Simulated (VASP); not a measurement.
# PbO in VASP: single point with PBE+D3(BJ)

Aim: the single point of PbO with PBE+D3(BJ).

Everything below comes from runs of VASP 6.6.1. Logs are shortened: lines on timing, memory, paths and dates and some standing lists are left out, and cuts for length are marked.

## Step 1: The cell of the first run

The cell holds a slab with vacuum, 4 atoms: a = 3.613 Å, b = 3.541 Å, c = 30.000 Å, α = 90.00°, β = 90.00°, γ = 90.00°.

## Step 2: Single point, PBE+D3(BJ), non-collinear spin, zero start, spin-orbit coupling

Input file INCAR:

```
PREC = Accurate
ENCUT = 520
EDIFF = 1E-6
ISMEAR = 0
SIGMA = 0.02
LREAL = False
LASPH = True
NELM = 150
ALGO = Normal
ISIF = 2
LWAVE = False
LCHARG = True
MAGMOM = 0 0 0 0 0 0 0 0 0 0 0 0
LORBIT = 11
LSORBIT = True
GGA_COMPAT = False
LORBMOM = True
LDIPOL = True
IDIPOL = 3
DIPOL = 0.5 0.5 0.500
GGA = PE
IVDW = 12
LVHAR = True
LVACPOTAV = True
NBANDS = 54
```

Input file KPOINTS:

```
Automatic mesh
0
Gamma
  6 6 1
```

Input file POSCAR:

```
PbO
1.0
    3.6129348358      0.0000000000      0.0000000000
    0.0000000000      3.5412690411      0.0000000000
    0.0000000000      0.0000000000     30.0000000000
Pb O
2 2
Direct
    0.0721710159      0.2500000000      0.5461404307
    0.5721710159      0.7500000000      0.4538595693
    0.4878289841      0.7500000000      0.5279690751
   -0.0121710159      0.2500000000      0.4720309249
```

Potentials or basis: VASP PAW PBE potentials, release 64 (Pb_d, O).

The run is started by

```
$ cat potpaw_PBE.64/Pb_d/POTCAR potpaw_PBE.64/O/POTCAR > POTCAR
$ mpirun -np 1 vasp_ncl > vasp.out
```

OUTCAR:

```text
PREC = Accurate
   ENCUT = 520
   EDIFF = 1E-6
   ISMEAR = 0
   LREAL = False
   LASPH = True
   NELM = 150
   ISIF = 2
   LORBIT = 11
   LSORBIT = True
   GGA = PE
   IVDW = 12
 IVDW          = 12

 ion  position               nearest neighbor table
   1  0.072  0.250  0.546-   4 2.24   3 2.38   3 2.38   3 2.81   3 2.81   2 3.75   2 3.75   2 3.75
                             2 3.75
   2  0.572  0.750  0.454-   3 2.24   4 2.38   4 2.38   4 2.81   4 2.81   1 3.75   1 3.75   1 3.75
                             1 3.75
   3  0.488  0.750  0.528-   2 2.24   1 2.38   1 2.38   1 2.81   1 2.81
   4  0.988  0.250  0.472-   1 2.24   2 2.38   2 2.38   2 2.81   2 2.81

  LATTYP: Found a simple orthorhombic cell.
 ALAT       =     3.5412690411
 B/A-ratio  =     1.0202373200
 C/A-ratio  =     8.4715393414

  Lattice vectors:

 A1 = (   0.0000000000,  -3.5412690411,   0.0000000000)
 A2 = (   3.6129348358,   0.0000000000,   0.0000000000)
 A3 = (   0.0000000000,   0.0000000000,  30.0000000000)

Analysis of symmetry for initial positions (statically):
=====================================================================
 Subroutine PRICEL returns:
 Original cell was already a primitive cell.

 Routine SETGRP: Setting up the symmetry group for a
 simple orthorhombic supercell.

 Subroutine GETGRP returns: Found  4 space group operations
 (whereof  1 operations were pure point group operations)
 out of a pool of  8 trial point group operations.

The static configuration has the point symmetry C_1 .
 The point group associated with its full space group is C_2v.

Analysis of symmetry for dynamics (positions and initial velocities):
=====================================================================
 Subroutine PRICEL returns:
 Original cell was already a primitive cell.

 Routine SETGRP: Setting up the symmetry group for a
 simple orthorhombic supercell.

 Subroutine GETGRP returns: Found  4 space group operations
 (whereof  1 operations were pure point group operations)
 out of a pool of  8 trial point group operations.

The dynamic configuration has the point symmetry C_1 .
 The point group associated with its full space group is C_2v.

Analysis of structural, dynamic, and magnetic symmetry:
=====================================================================
 Subroutine PRICEL returns:
 Original cell was already a primitive cell.

 Routine SETGRP: Setting up the symmetry group for a
 simple orthorhombic supercell.

[... 1518 lines left out ...]
 -----------------------------------------------------------------------------------
    total drift:                               -0.000367      0.000000     -0.000000

  FREE ENERGIE OF THE ION-ELECTRON SYSTEM (eV)
  ---------------------------------------------------
  free  energy   TOTEN  =       -22.7215239407 eV

  energy  without entropy=      -22.7215239407  energy(sigma->0) =      -22.72152394

 vacuum level on the upper side and lower side of the slab         1.898         1.898

 orbital moment (x)

 # of ion     p       d       tot
 ----------------------------------------
  1         0.000  -0.000  -0.000
  2         0.000   0.000   0.000
  3         0.000   0.000   0.000
  4         0.000   0.000   0.000
 ----------------------------------------
            0.000   0.000   0.000

 orbital moment (y)

 # of ion     p       d       tot
 ----------------------------------------
  1        -0.000   0.000   0.000
  2         0.000  -0.000  -0.000
  3         0.000   0.000   0.000
  4        -0.000   0.000  -0.000
 ----------------------------------------
            0.000   0.000   0.000

 orbital moment (z)

 # of ion     p       d       tot
 ----------------------------------------
  1         0.000   0.000   0.000
  2         0.000  -0.000  -0.000
  3         0.000   0.000   0.000
  4         0.000   0.000   0.000
 ----------------------------------------
            0.000  -0.000  -0.000

 Spin-Orbit-Coupling matrix elements

 Ion:    1  E_soc:     -0.7701922
 l=   1
     0.0000000    -0.0661703    -0.0535633
    -0.0661703     0.0000000    -0.0668189
    -0.0535633    -0.0668189     0.0000000
 l=   2
     0.0000000    -0.0131614     0.0000000    -0.0132246    -0.0529374
    -0.0131614     0.0000000    -0.0394947    -0.0133189    -0.0134016
     0.0000000    -0.0394947     0.0000000    -0.0395887     0.0000000
    -0.0132246    -0.0133189    -0.0395887     0.0000000    -0.0134164
    -0.0529374    -0.0134016     0.0000000    -0.0134164     0.0000000
 l=   3
     0.0000000     0.0000000     0.0000000     0.0000000     0.0000000     0.0000000     0.0000000
     0.0000000     0.0000000     0.0000000     0.0000000     0.0000000     0.0000000     0.0000000
     0.0000000     0.0000000     0.0000000     0.0000000     0.0000000     0.0000000     0.0000000
     0.0000000     0.0000000     0.0000000     0.0000000     0.0000000     0.0000000     0.0000000
[... 49 lines left out ...]
 l=   2
     0.0000000     0.0000000     0.0000000     0.0000000     0.0000000
     0.0000000     0.0000000     0.0000000     0.0000000     0.0000000
     0.0000000     0.0000000     0.0000000     0.0000000     0.0000000
     0.0000000     0.0000000     0.0000000     0.0000000     0.0000000
     0.0000000     0.0000000     0.0000000     0.0000000     0.0000000
 l=   3
     0.0000000     0.0000000     0.0000000     0.0000000     0.0000000     0.0000000     0.0000000
     0.0000000     0.0000000     0.0000000     0.0000000     0.0000000     0.0000000     0.0000000
     0.0000000     0.0000000     0.0000000     0.0000000     0.0000000     0.0000000     0.0000000
     0.0000000     0.0000000     0.0000000     0.0000000     0.0000000     0.0000000     0.0000000
     0.0000000     0.0000000     0.0000000     0.0000000     0.0000000     0.0000000     0.0000000
     0.0000000     0.0000000     0.0000000     0.0000000     0.0000000     0.0000000     0.0000000
     0.0000000     0.0000000     0.0000000     0.0000000     0.0000000     0.0000000     0.0000000

 total charge

# of ion       s       p       d       tot
------------------------------------------
    1        1.416   0.586   9.870  11.872
    2        1.416   0.586   9.870  11.872
    3        1.580   3.350   0.000   4.929
    4        1.580   3.350   0.000   4.929
--------------------------------------------------
tot          5.990   7.872  19.740  33.603

 magnetization (x)

# of ion       s       p       d       tot
------------------------------------------
    1        0.000   0.000   0.000   0.000
    2       -0.000   0.000   0.000  -0.000
    3        0.000   0.000   0.000   0.000
    4        0.000  -0.000   0.000  -0.000
--------------------------------------------------
tot          0.000   0.000   0.000   0.000

 magnetization (y)

# of ion       s       p       d       tot
------------------------------------------
    1        0.000   0.000   0.000   0.000
    2       -0.000  -0.000  -0.000  -0.000
    3       -0.000   0.000   0.000  -0.000
    4        0.000  -0.000   0.000   0.000
--------------------------------------------------
tot          0.000   0.000   0.000   0.000

 magnetization (z)

# of ion       s       p       d       tot
------------------------------------------
    1        0.000  -0.000   0.000  -0.000
    2        0.000  -0.000   0.000  -0.000
    3        0.000  -0.000   0.000  -0.000
    4        0.000  -0.000   0.000  -0.000
--------------------------------------------------
tot          0.000  -0.000   0.000  -0.000
```

stdout:

```text
POSCAR found type information on POSCAR PbO
 POSCAR found :  2 types and       4 ions
 scaLAPACK will be used
 LDA part: xc-table for (Slater+PW92), standard interpolation
 POSCAR, INCAR and KPOINTS ok, starting setup
 FFT: planning ... GRIDC
 FFT: planning ... GRID_SOFT
 FFT: planning ... GRID
 WAVECAR not read
 entering main loop
 -----------------------------------------------------------------------------
|                                                                             |
|           W    W    AA    RRRRR   N    N  II  N    N   GGGG   !!!           |
|           W    W   A  A   R    R  NN   N  II  NN   N  G    G  !!!           |
|           W    W  A    A  R    R  N N  N  II  N N  N  G       !!!           |
|           W WW W  AAAAAA  RRRRR   N  N N  II  N  N N  G  GGG   !            |
|           WW  WW  A    A  R   R   N   NN  II  N   NN  G    G                |
|           W    W  A    A  R    R  N    N  II  N    N   GGGG   !!!           |
|                                                                             |
|     Did not find any points to average over, which means that no vacuum     |
|     field-free region was found. Please increase the size of  your cell     |
|     in the dimension of the dipole correction to obtain accurate            |
|     workfunction values.                                                    |
|                                                                             |
 -----------------------------------------------------------------------------
```

Run time: 28 min. Hardware: 1 thread of Intel Xeon Platinum 8488C (Sapphire Rapids), shared host; peak memory 1.5 GiB.

What came out:

```yaml
Free_energy: -22.7215 eV
Largest_force: 0.038 eV/Å
Net_moment: 0.00 μB per cell
Valence_electrons_inside_the_program's_atomic_spheres: Pb 11.87; O 4.93
Dispersion_energy_per_atom: -0.167 eV
```

Forces on the atoms (eV/Å):
```
Pb   0.011  0.000  0.017
Pb   0.011  0.000 -0.017
O   -0.011  0.000 -0.036
O   -0.011  0.000  0.036
```

Moments on the atoms (μB; x, y, z):
```
Pb  0.00 0.00 0.00
Pb  0.00 0.00 0.00
O   0.00 0.00 0.00
O   0.00 0.00 0.00
```
